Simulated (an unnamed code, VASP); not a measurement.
One calculation of W, two programs

INCAR

```
SYSTEM = W
PREC = Accurate
ENCUT = 400
EDIFF = 1E-6
ISMEAR = 1
SIGMA = 0.1
LREAL = .False.
LASPH = .True.
NELM = 120
ALGO = Normal
ISIF = 2
LWAVE = .False.
LCHARG = .False.
LDIPOL = .True.
IDIPOL = 3
DIPOL = 0.5 0.5 0.648
GGA = PS
NBANDS = 36
GGA_COMPAT = .False.
NELMDL = -8
```

KPOINTS

```
Automatic mesh
0
Gamma
  10 10 1
  0 0 0
```

POSCAR

```
W
1.0
    3.2041759515      0.0000000000      0.0000000000
    0.0000000000      3.2041759515      0.0000000000
    0.0000000000      0.0000000000     25.0256133264
W
4
Direct
    0.0000000000      0.0000000000      0.5585117584
    0.5000000000      0.5000000000      0.6165542727
    0.0000000000      0.0000000000      0.6818236696
    0.5000000000      0.5000000000      0.7347929206
```

Input for the unnamed code:

```yaml
crystal:
  lattice:
    - [3.2041759515, 0.0, 0.0]
    - [0.0, 3.2041759515, 0.0]
    - [0.0, 0.0, 25.0256133264]
  atoms:
    - { symbol: W, position: [0.0, 0.0, 0.5585117584] }
    - { symbol: W, position: [0.5, 0.5, 0.6165542727] }
    - { symbol: W, position: [0.0, 0.0, 0.6818236696] }
    - { symbol: W, position: [0.5, 0.5, 0.7347929206] }
basis:
  ecutwfc: 420
kpoints:
  mp_grid: { grid: [10, 10, 1] }
hamiltonian:
  xc: pbesol
  pseudopotentials: { kind: paw, paw: { folder: soft_1 } }
scf:
  occupations: { method: methfessel_paxton, width: 0.1 }
  n_extra_bands: 8
  max_iter: 160
output:
  forces: true
  eigenvalues: true
  write_density: true
  write_potential: true
  elf: true
  volumetric_format: npy
efield:
  axis: 3
  dipole_correction: true
```

Alike in both runs: task single point; functional PBEsol; k mesh 10 × 10 × 1; occupations methfessel-paxton of order 1, width 0.1 eV; no spin polarisation.

|  | VASP | unnamed code |
| --- | --- | --- |
| version | VASP 6.6.1 | unnamed code |
| potentials or method | VASP PAW PBE potentials, release 64 (W_sv), cutoff 400 eV | scalar-relativistic, plane waves, PAW |
| valence electrons in the cell | 56 | 56 |

The unnamed code gave:

```
gap on the k mesh at the Fermi level (eV) : none
rms of the force components (eV/Å)        : 0.729
```

Problem. What did VASP give for the same quantities?

Solution. gap on the k mesh at the Fermi level (eV): none; rms of the force components (eV/Å): 0.724.

VASP's potentials were made for PBE, not for PBEsol, and the unnamed code warns of the same on its side. Atom by atom the forces differ by 0.019 eV/Å (rms over components). A gap of «none» marks a metal or a gap that the smearing closes. The functional is the same, so the differences come from potentials, cutoffs and numerics. The unnamed code's warnings: xc potential rough in thin density.

Neither program's run includes spin-orbit coupling.

Run times:

- unnamed code: 5.8 s of wall time on 4 threads of an AMD EPYC 7R43 (Zen 3), started by `dft run input.yaml --threads 4 --pin off --max-ram 10240MiB --backend cpu --events-out ev --progress --plain --runs-dir out`.

Each time is that of a single run on a shared host, so it is rough. A run may also have computed things that aren't shown. The unnamed code was a development build.
